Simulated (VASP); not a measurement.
Crystal: Te2Mo.

```
CELL_PARAMETERS angstrom
3.51820 0.00000 0.00000
-1.75910 3.04685 0.00000
0.00000 0.00000 13.97360
ATOMIC_POSITIONS crystal
Te 0.33333 0.66667 0.62100
Te 0.66667 0.33333 0.12100
Te 0.33333 0.66667 0.87900
Te 0.66667 0.33333 0.37900
Mo 0.33333 0.66667 0.25000
Mo 0.66667 0.33333 0.75000
```

Base run:

* Program: VASP 6.6.1
* Functional: PBEsol
* Potentials or basis: VASP PAW PBE potentials, release 64 (Te, Mo_sv)
* Cutoff: 500 eV
* k mesh: 7 × 7 × 2
* Occupations: gaussian, width 0.05 eV
* Spin: collinear spin
* Starting moments: [0.0, 0.0, 0.0, 0.0, 2.0, 2.0] μB
* Fixed moment: 4 μB

Its results: pressure 4.1 GPa; site moments Te +0.08; Mo +1.43 μB; largest force 0.512 eV/Å.

Question: The run is repeated on the same cell with these changes: fixed moment from 4 μB to 2 μB; moments at the start from [0.0, 0.0, 0.0, 0.0, 2.0, 2.0] to [0.0, 0.0, 0.0, 0.0, 1.0, 1.0]. What comes out?

Answer: Pressure 0.8 GPa; site moments Te +0.04; Mo +0.72 μB; largest force 0.196 eV/Å.

Caveats: the PAW data sets were made with another functional, which shifts forces and pressure a little; this functional lacks dispersion, which binds layers or chains, so the pressure and a relaxed spacing across them are unreliable; the total moment is fixed, so each spin has its own Fermi level and the state may be an excited one; the cell stands under pressure (at least some runs).

Timing: of two timed runs behind this (PBEsol single point; inputs of 6 atoms), the shorter took 3.1 min of wall time and the longer 3.4 min, on one MPI rank of virtual AMD Turin. Launch command: `mpirun -np 1 vasp_std > vasp.out`. The hosts were shared with other jobs.
